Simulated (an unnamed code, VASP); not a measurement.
# One calculation of TiO2, two programs

```
CELL_PARAMETERS angstrom
1.50725 0.87021 7.02778
-1.50725 0.87021 7.02778
0.00000 -1.74042 7.02778
ATOMIC_POSITIONS crystal
Ti 0.00000 0.00000 0.00000
O 0.37953 0.37953 0.37953
O 0.62047 0.62047 0.62047
```

Alike in both runs: task single point; functional r2SCAN; k mesh 10 × 10 × 10; occupations fermi-dirac, width 0.05 eV; no spin polarisation.

|  | VASP | unnamed code |
| --- | --- | --- |
| version | VASP 6.6.1 | unnamed code |
| potentials or method | VASP PAW PBE potentials, release 64 (Ti_sv, O) | unnamed-code PAW |
| plane-wave cutoff (eV) | 520 | 500 |
| valence electrons in the cell | 24 | 24 |

The unnamed code gave:

```
gap on the k mesh at the Fermi level (eV)                     : 2.99
least direct gap on the mesh (eV)                             : 3.20
pressure (GPa)                                                : -5.8
traceless stress, the component that is largest in VASP (GPa) : 1.66
rms of the force components (eV/Å)                            : 0.340
```

Question: What did VASP give for the same quantities?

Answer: gap on the k mesh at the Fermi level (eV): 3.02; least direct gap on the mesh (eV): 3.24; pressure (GPa): -5.0; traceless stress, the component that is largest in VASP (GPa): 1.25; rms of the force components (eV/Å): 0.300.

VASP's potentials were made for PBE, not for r2SCAN. Atom by atom the forces differ by 0.039 eV/Å (rms over components). With one functional, cell and mesh, what is left measures potentials, basis and numerics.

Run times:

|  | VASP | unnamed code |
| --- | --- | --- |
| wall time | not given | 11 s |
| run on | 1 core | 1 thread |
| processor | Intel Xeon 6975P-C (Granite Rapids) | Intel Xeon at 2.3 GHz |
| launch command | `mpirun -np 1 vasp_std > vasp.out` | `dft run input.yaml --threads 1 --pin off --max-ram 3584MiB --backend cpu --events-out ev --progress --plain --runs-dir out` |

Each time is that of a single run on a shared host, so it is rough. A run may also have computed things that aren't shown. The unnamed code was a development build.
